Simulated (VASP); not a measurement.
# Si: vibrations by perturbation theory with PBE

Crystal: Si.

```
Si
1.0
     0.00000    2.66007    2.66007
     2.66007    0.00000    2.66007
     2.66007    2.66007    0.00000
Si
2
Direct
  0.00000 0.00000 0.00000
  0.25000 0.25000 0.25000
```

```
Program                : VASP 6.6.1
Task                   : vibrations by perturbation theory
Functional             : PBE
Potentials or basis    : VASP PAW PBE potentials, release 64 (Si)
Cutoff                 : 500 eV
k mesh                 : 12 × 12 × 12
Occupations            : gaussian, width 0.01 eV
Spin                   : no spin polarisation
Dipole correction      : no
Further INCAR settings : ALGO = Normal; EDIFF = 1e-08; NBANDS = 11; IBRION = 8; NSW = 1
```

| Item | Value |
| --- | --- |
| Highest phonon frequency at Γ | 545 cm⁻¹ |

Phonon frequencies in cm⁻¹ (negative: imaginary):
| q point | frequencies |
| --- | --- |
| (0.000, 0.000, 0.000) | 0 0 0 545 545 545 |

It took 3.9 min on 1 thread of Intel Xeon 8259CL (shared host), peak memory 0.32 GiB.

Caveat: the cell stands under pressure or tension, which shifts response properties.
